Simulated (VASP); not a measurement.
Here is a VASP 6.6.1 calculation.

Contents of POSCAR:

```
Ti
1.0
    0.0000000000      2.0300000000      2.0300000000
    2.0300000000      0.0000000000      2.0300000000
    2.0300000000      2.0300000000      0.0000000000
Ti
1
Direct
    0.0000000000      0.0000000000      0.0000000000
```

INCAR.step1

```
SYSTEM = Ti
  PREC = Accurate
  ENCUT = 550
  ISMEAR = 1
  SIGMA = 0.025
  LREAL = .FALSE.
  LASPH = .TRUE.
  NELM = 200
  LMAXMIX = 4
  LDAU = .TRUE.
  LDAUTYPE = 2
  LDAUL = 2
  LDAUU = 4.5
  LDAUJ = 0
  NBANDS = 12
  GGA = PE
  ALGO = Normal
  EDIFF = 1E-5
  LWAVE = .TRUE.
  LCHARG = .FALSE.
  GGA_COMPAT = .FALSE.
```

Contents of INCAR.step2:

```
SYSTEM = Ti
  PREC = Accurate
  ENCUT = 550
  EDIFF = 1E-6
  ISMEAR = 1
  SIGMA = 0.025
  LREAL = .FALSE.
  LASPH = .TRUE.
  NELM = 200
  ALGO = Normal
  ISIF = 2
  LWAVE = .FALSE.
  LCHARG = .FALSE.
  LMAXMIX = 4
  LDAU = .TRUE.
  LDAUTYPE = 2
  LDAUL = 2
  LDAUU = 4.5
  LDAUJ = 0
  LDAUPRINT = 1
  METAGGA = R2SCAN
  LMIXTAU = .TRUE.
  IVDW = 13
  VDW_S6 = 1.0
  VDW_S8 = 0.6018749
  VDW_A1 = 0.51559235
  VDW_A2 = 5.77342911
  NBANDS = 12
  ISTART = 1
  GGA_COMPAT = .FALSE.
```

Contents of KPOINTS:

```
Automatic mesh
0
G
  11 11 11
  0 0 0
```

Potentials or basis: VASP PAW PBE potentials, release 64 (Ti_sv).

Launch:

```console
$ cat potpaw_PBE.64/Ti_sv/POTCAR > POTCAR
$ cp INCAR.step1 INCAR
$ mpirun -np 1 vasp_std > vasp.out
$ cp INCAR.step2 INCAR
$ mpirun -np 1 vasp_std > vasp.out
```

Q: Estimate the dispersion energy per atom.

A: -0.070 eV.

Q: Estimate the pressure.

A: 18.3 GPa.

Q: Estimate the band gap on the k mesh.

A: Zero (bands 6 and 7 overlap by 1.46 eV).

Eigenvalues of the final occupation matrices:
```csv
site,spin,trace,eigenvalues
site 1 d,1,0.84,0.11 0.11 0.21 0.21 0.21
site 1 d,2,0.84,0.11 0.11 0.21 0.21 0.21
```

Caveat: the cell stands under pressure; the PAW data sets were made with another functional, which shifts forces and pressure a little; U without spin polarisation on a metal has little footing; the U is typed as a test and isn't derived for this compound.

Run time: the r2SCAN+D4+U single point behind this took 37 s of wall time on one MPI rank of Intel Xeon 8259CL. The host was shared with other jobs.
